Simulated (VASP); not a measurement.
# InP (F-43m) in VASP: relaxation of cell and atoms with PBE

Aim: the relaxation of cell and atoms of InP with PBE.

Everything below comes from runs of VASP 6.6.1. Logs are shortened: lines on timing, memory, paths and dates and some standing lists are left out, and cuts for length are marked.

**1. The cell of the first run**

Symmetry: F-43m, No. 216, cubic system. Conventional cell: a = 5.960 Å, b = 5.960 Å, c = 5.960 Å, α = 90.00°, β = 90.00°, γ = 90.00°. Within 3.4 Å of In (site symmetry -43m) lie 4 P at 2.58 Å. P (site symmetry -43m) has 4 In at 2.58 Å within 3.4 Å.

**2. Relaxation of cell and atoms, PBE**

INCAR reads:

```
ALGO = Normal ; EDIFF = 1E-7
EDIFFG = -0.002 ; ENCUT = 500
GGA = PE ; GGA_COMPAT = F
IBRION = 2 ; ISIF = 3
ISMEAR = 0 ; LASPH = T
LCHARG = F ; LREAL = F
LWAVE = F ; NELM = 120
NELMIN = 4 ; NSW = 100
PREC = Accurate ; SIGMA = 0.02
```

KPOINTS reads:

```
k-points
0
Gamma
  10 10 10
```

POSCAR reads:

```
InP
1.0
    0.0000000000      2.9799784690      2.9799784690
    2.9799784690      0.0000000000      2.9799784690
    2.9799784690      2.9799784690      0.0000000000
In P
1 1
Direct
    0.0000000000      0.0000000000      0.0000000000
    0.2500000000      0.2500000000      0.2500000000
```

Potentials or basis: VASP PAW PBE potentials, release 64 (In_d, P).

Launch:

```
$ cat potpaw_PBE.64/In_d/POTCAR potpaw_PBE.64/P/POTCAR > POTCAR
$ mpirun -np 1 vasp_std > vasp.out
```

OUTCAR:

```text
EDIFF = 1E-7
   EDIFFG = -0.002
   ENCUT = 500
   GGA = PE
   IBRION = 2
   ISIF = 3
   ISMEAR = 0
   LASPH = T
   LREAL = F
   NELM = 120
   NELMIN = 4
   NSW = 100
   PREC = Accurate

 ion  position               nearest neighbor table
   1  0.000  0.000  0.000-   2 2.58   2 2.58   2 2.58   2 2.58
   2  0.250  0.250  0.250-   1 2.58   1 2.58   1 2.58   1 2.58

  LATTYP: Found a face centered cubic cell.
 ALAT       =     5.9599569380

  Lattice vectors:

 A1 = (   0.0000000000,   2.9799784690,   2.9799784690)
 A2 = (   2.9799784690,   0.0000000000,   2.9799784690)
 A3 = (   2.9799784690,   2.9799784690,   0.0000000000)

Analysis of symmetry for initial positions (statically):
=====================================================================
 Subroutine PRICEL returns:
 Original cell was already a primitive cell.

 Routine SETGRP: Setting up the symmetry group for a
 face centered cubic supercell.

 Subroutine GETGRP returns: Found 24 space group operations
 (whereof 24 operations were pure point group operations)
 out of a pool of 48 trial point group operations.

The static configuration has the point symmetry T_d .

Analysis of symmetry for dynamics (positions and initial velocities):
=====================================================================
 Subroutine PRICEL returns:
 Original cell was already a primitive cell.

 Routine SETGRP: Setting up the symmetry group for a
 face centered cubic supercell.

 Subroutine GETGRP returns: Found 24 space group operations
 (whereof 24 operations were pure point group operations)
 out of a pool of 48 trial point group operations.

The dynamic configuration has the point symmetry T_d .

 Subroutine INISYM returns: Found 24 space group operations
 (whereof 24 operations are pure point group operations),
 and found     1 'primitive' translations

----------------------------------------------------------------------------------------

                                     Primitive cell

  volume of cell :      52.9260

  direct lattice vectors                    reciprocal lattice vectors
     0.000000000  2.979978469  2.979978469    -0.167786447  0.167786447  0.167786447
     2.979978469  0.000000000  2.979978469     0.167786447 -0.167786447  0.167786447
     2.979978469  2.979978469  0.000000000     0.167786447  0.167786447 -0.167786447

  length of vectors
     4.214325966  4.214325966  4.214325966     0.290614651  0.290614651  0.290614651

  position of ions in fractional coordinates (direct lattice)
     0.000000000  0.000000000  0.000000000
     0.250000000  0.250000000  0.250000000

  ion indices of the primitive-cell ions
   primitive index   ion index
                 1           1
                 2           2

----------------------------------------------------------------------------------------

 KPOINTS: k-points

Automatic generation of k-mesh.
 Grid dimensions read from file:
 generate k-points for:   10   10   10

 Generating k-lattice:

  Cartesian coordinates                     Fractional coordinates (reciprocal lattice)
    -0.016778645  0.016778645  0.016778645     0.100000000  0.000000000  0.000000000
     0.016778645 -0.016778645  0.016778645     0.000000000  0.100000000  0.000000000
     0.016778645  0.016778645 -0.016778645     0.000000000  0.000000000  0.100000000

  Length of vectors
     0.029061465  0.029061465  0.029061465

  Shift w.r.t. Gamma in fractional coordinates (k-lattice)
     0.000000000  0.000000000  0.000000000

 Subroutine IBZKPT returns following result:
 ===========================================

 Found     47 irreducible k-points:

 Following reciprocal coordinates:
            Coordinates               Weight
  0.000000  0.000000  0.000000      1.000000
  0.100000  0.000000  0.000000      8.000000
  0.200000  0.000000  0.000000      8.000000
  0.300000  0.000000  0.000000      8.000000
  0.400000  0.000000  0.000000      8.000000
  0.500000  0.000000  0.000000      4.000000
[... 16 lines left out ...]
  0.300000  0.300000  0.000000      6.000000
  0.400000  0.300000  0.000000     24.000000
 [... further k-points ...]
   k-points           NKPTS =     47   k-points in BZ     NKDIM =     47   number of bands    NBANDS=     13
   number of dos      NEDOS =    301   number of ions     NIONS =      2
   total plane-waves  NPLWV =  32768
   dimension x,y,z NGX =    32 NGY =   32 NGZ =   32
   dimension x,y,z NGXF=    64 NGYF=   64 NGZF=   64
   ions per type =               1   1
   NGX,Y,Z   is equivalent  to a cutoff of  12.62, 12.62, 12.62 a.u.
   NGXF,Y,Z  is equivalent  to a cutoff of  25.25, 25.25, 25.25 a.u.
 SYSTEM =  unknown system
   PREC   = accura    normal or accurate (medium, high low for compatibility)
   ISTART =      0    job   : 0-new  1-cont  2-samecut
   ICHARG =      2    charge: 1-file 2-atom 10-const
   ISPIN  =      1    spin polarized calculation?
   LNONCOLLINEAR =      F non collinear calculations
   LSORBIT =      F    spin-orbit coupling
   LASPH  =      T    aspherical Exc in radial PAW
   ENCUT  =  500.0 eV  36.75 Ry    6.06 a.u.   7.68  7.68  7.68*2*pi/ulx,y,z
   NELM   =    120;   NELMIN=  4; NELMDL= -5     # of ELM steps
   EDIFF  = 0.1E-06   stopping-criterion for ELM
   LREAL  =      F    real-space projection
   EDIFFG = -.2E-02   stopping-criterion for IOM
   NSW    =    100    number of steps for IOM
   IBRION =      2    ionic relax: 0-MD 1-quasi-New 2-CG
   NFREE  =      1    steps in history (QN), initial steepest desc. (CG)
   ISIF   =      3    stress and relaxation
   ISYM   =      2    0-nonsym 1-usesym 2-fastsym
   POTIM  = 0.5000    time-step for ionic-motion
   TEBEG  =    0.0;   TEEND  =   0.0 temperature during run
   PSTRESS=    0.0 pullay stress
   NELECT =      18.0000    total number of electrons
   NUPDOWN=      -1.0000    fix difference up-down
   EMIN   =  10.00;   EMAX   =-10.00  energy-range for DOS
   EFERMI =   0.00;   METHOD = LEGACY
   ISMEAR =     0;   SIGMA  =   0.02  broadening in eV -4-tet -1-fermi 0-gaus
   EFERMI_NEDOS =   21; number of points for ismear=-14 and -15
   IALGO  =     38    algorithm
   IMIX   =      4    mixing-type and parameters
     AMIX     =   0.40;   BMIX     =  1.00
     AMIX_MAG =   1.60;   BMIX_MAG =  1.00
  volume/ion in A,a.u.               =      26.46       178.58
  Fermi-wavevector in a.u.,A,eV,Ry     =   1.142727  2.159441 17.766832  1.305825
  Thomas-Fermi vector in A             =   2.279424
   LORBIT       =      0    0 simple, 1 ext, 2 COOP (PROOUT), +10 PAW based schemes
   GGA     = PE    functional components
   LHFCALC =     F    Hartree Fock is set to
   AEXX    =    0.0000 exact exchange contribution
   IVDW    =     0    specifies the selected vdW correction
   LEPSILON=     F    determine dielectric tensor
   LRPA    =     F    only Hartree local field effects (RPA)
 conjugate gradient relaxation of ions
 non-spin polarized calculation
 Gauss-broadening in eV      SIGMA  =   0.02
  energy-cutoff  :      500.00
  volume of cell :       52.93
 maximum number of plane-waves:      1363
   NGX = 15   NGY = 15   NGZ = 15

--------------------------------------- Ionic step        1  -------------------------------------------

 number of electron      18.0000005 magnetization

 Free energy of the ion-electron system (eV)
  ---------------------------------------------------
  ext. energy  EPLUGINS =         0.00000000
  ---------------------------------------------------
  free energy    TOTEN  =        -8.40804532 eV

  energy without entropy =       -8.40804532  energy(sigma->0) =       -8.40804532

------------------------ aborting loop because EDIFF is reached ----------------------------------------

  FORCE on cell =-STRESS in cart. coord.  units (eV):
  Direction    XX          YY          ZZ          XY          YZ          ZX
  --------------------------------------------------------------------------------------
  -------------------------------------------------------------------------------------
  Total       -0.0179590     -0.0179590     -0.0179590     -0.0000000      0.0000000     -0.0000000
  in kB       -0.5436549     -0.5436549     -0.5436549     -0.0000000      0.0000000     -0.0000000
  external PRESSURE =      -0.5436549 kB  Pullay stress =       0.0000000 kB

 VOLUME and BASIS-vectors are now :
 -----------------------------------------------------------------------------
  energy-cutoff  :      500.00
  volume of cell :       52.93
      direct lattice vectors                 reciprocal lattice vectors
     0.000000000  2.979978469  2.979978469    -0.167786447  0.167786447  0.167786447
     2.979978469  0.000000000  2.979978469     0.167786447 -0.167786447  0.167786447
     2.979978469  2.979978469  0.000000000     0.167786447  0.167786447 -0.167786447
[... 37 lines left out ...]
 POSITION                                       TOTAL-FORCE (eV/Angst)
 -----------------------------------------------------------------------------------
      2.97869      2.97869     -0.00000         0.000000      0.000000      0.000000
      1.48934      1.48934      1.48934        -0.000000     -0.000000     -0.000000
 -----------------------------------------------------------------------------------
    total drift:                               -0.000000     -0.000000     -0.000000

  FREE ENERGIE OF THE ION-ELECTRON SYSTEM (eV)
  ---------------------------------------------------
  free  energy   TOTEN  =        -8.4080549186 eV

  energy  without entropy=       -8.4080549186  energy(sigma->0) =       -8.40805492

--------------------------------------- Ionic step        3  -------------------------------------------

 number of electron      18.0000005 magnetization

 Free energy of the ion-electron system (eV)
  ---------------------------------------------------
  ext. energy  EPLUGINS =         0.00000000
  ---------------------------------------------------
  free energy    TOTEN  =        -8.40805563 eV

  energy without entropy =       -8.40805563  energy(sigma->0) =       -8.40805563

 E-fermi :   4.7647     XC(G=0):  -9.0666

 val. band max:        4.6647923023   @ k =   0.0000   0.0000   0.0000
 cond. band min:       5.1084801394   @ k =   0.0000   0.0000   0.0000
 fundamental gap:      0.4436878371
 Fermi energy:         4.7646523482

 k-point     1 :       0.0000    0.0000    0.0000
  band No.  band energies     occupation
      1      -9.4312      2.00000
      2      -9.4312      2.00000
      3      -9.4312      2.00000
      4      -9.3022      2.00000
      5      -9.3022      2.00000
      6      -6.5270      2.00000
      7       4.6648      2.00000
      8       4.6648      2.00000
      9       4.6648      2.00000
     10       5.1085      0.00000
     11       8.7545      0.00000
     12       8.7545      0.00000
     13       8.7545      0.00000

 k-point     2 :       0.1000    0.0000    0.0000
  band No.  band energies     occupation
      1      -9.4411      2.00000
      2      -9.4271      2.00000
      3      -9.4271      2.00000
      4      -9.3022      2.00000
      5      -9.3022      2.00000
      6      -6.4209      2.00000
      7       3.4776      2.00000
      8       4.5510      2.00000
      9       4.5510      2.00000
     10       5.9626      0.00000
     11       8.7979      0.00000
[... 339 lines left out ...]
 k-point    24 :       0.4000    0.3000    0.0000
  band No.  band energies     occupation
      1      -9.5559      2.00000
      2      -9.3667      2.00000
      3      -9.3639      2.00000
      4      -9.3307      2.00000
      5      -9.2798      2.00000
      6      -4.9914      2.00000
      7       0.0513      2.00000
      8       2.6319      2.00000
      9       2.8801      2.00000
     10       6.9628      0.00000
     11       7.6501      0.00000
     12      11.3747      0.00000
     13      12.0114      0.00000

 [... further k-points ...]

------------------------ aborting loop because EDIFF is reached ----------------------------------------

  FORCE on cell =-STRESS in cart. coord.  units (eV):
  Direction    XX          YY          ZZ          XY          YZ          ZX
  --------------------------------------------------------------------------------------
  -------------------------------------------------------------------------------------
  Total        0.0008988      0.0008988      0.0008988      0.0000000      0.0000000      0.0000000
  in kB        0.0272379      0.0272379      0.0272379      0.0000000      0.0000000      0.0000000
  external PRESSURE =       0.0272379 kB  Pullay stress =       0.0000000 kB

 VOLUME and BASIS-vectors are now :
 -----------------------------------------------------------------------------
  energy-cutoff  :      500.00
  volume of cell :       52.87
      direct lattice vectors                 reciprocal lattice vectors
    -0.000000000  2.978952561  2.978952561    -0.167844230  0.167844230  0.167844230
     2.978952561 -0.000000000  2.978952561     0.167844230 -0.167844230  0.167844230
     2.978952561  2.978952561 -0.000000000     0.167844230  0.167844230 -0.167844230

 POSITION                                       TOTAL-FORCE (eV/Angst)
 -----------------------------------------------------------------------------------
     -0.00000      0.00000      0.00000         0.000000      0.000000      0.000000
      1.48948      1.48948      1.48948        -0.000000     -0.000000     -0.000000
 -----------------------------------------------------------------------------------
    total drift:                               -0.000000     -0.000000     -0.000000

  FREE ENERGIE OF THE ION-ELECTRON SYSTEM (eV)
  ---------------------------------------------------
  free  energy   TOTEN  =        -8.4080556330 eV

  energy  without entropy=       -8.4080556330  energy(sigma->0) =       -8.40805563

 reached required accuracy - stopping structural energy minimisation
```

Wall time 34 s (1 thread of Intel Xeon (Emerald Rapids), shared host); peak memory 0.2 GiB.

Results:

```
Free energy                           : -8.4081 eV
Relaxed volume                        : 26.44 Å³/atom
Relaxed cell                          : a = 4.213 Å, b = 4.213 Å, c = 4.213 Å, α = 60.00°, β = 60.00°, γ = 60.00°
Space group after relaxing (to 0.1 Å) : F-43m (No. 216)
Energy gained by relaxing             : 0.0 meV/atom
Ionic steps                           : 3
Pressure after relaxing               : 0.0 GPa
Band gap on the k mesh                : 0.44 eV
```

Final structure:
```yaml
crystal:
  lattice:
    - [0.00000, 2.97895, 2.97895]
    - [2.97895, 0.00000, 2.97895]
    - [2.97895, 2.97895, 0.00000]
  atoms:
    - { symbol: In, position: [0.00000, 0.00000, 0.00000] }
    - { symbol: P, position: [0.25000, 0.25000, 0.25000] }
```

Levels at points of the mesh, in eV from the valence-band top:
| k point | band 7 | band 8 | band 9 | band 10 | band 11 | band 12 |
| --- | --- | --- | --- | --- | --- | --- |
| (0.00, 0.00, 0.00) | 0.00 | 0.00 | 0.00 | 0.44 | 4.09 | 4.09 |
| (0.50, 0.00, 0.00) | -5.48 | -0.90 | -0.90 | 1.38 | 4.80 | 4.80 |
| (0.50, 0.50, 0.00) | -5.54 | -2.16 | -2.16 | 1.85 | 2.26 | 8.91 |

Caveat: semilocal functionals underestimate gaps, and a narrow one can read as zero; spin-orbit coupling is left out, which moves the levels of the heavy elements.
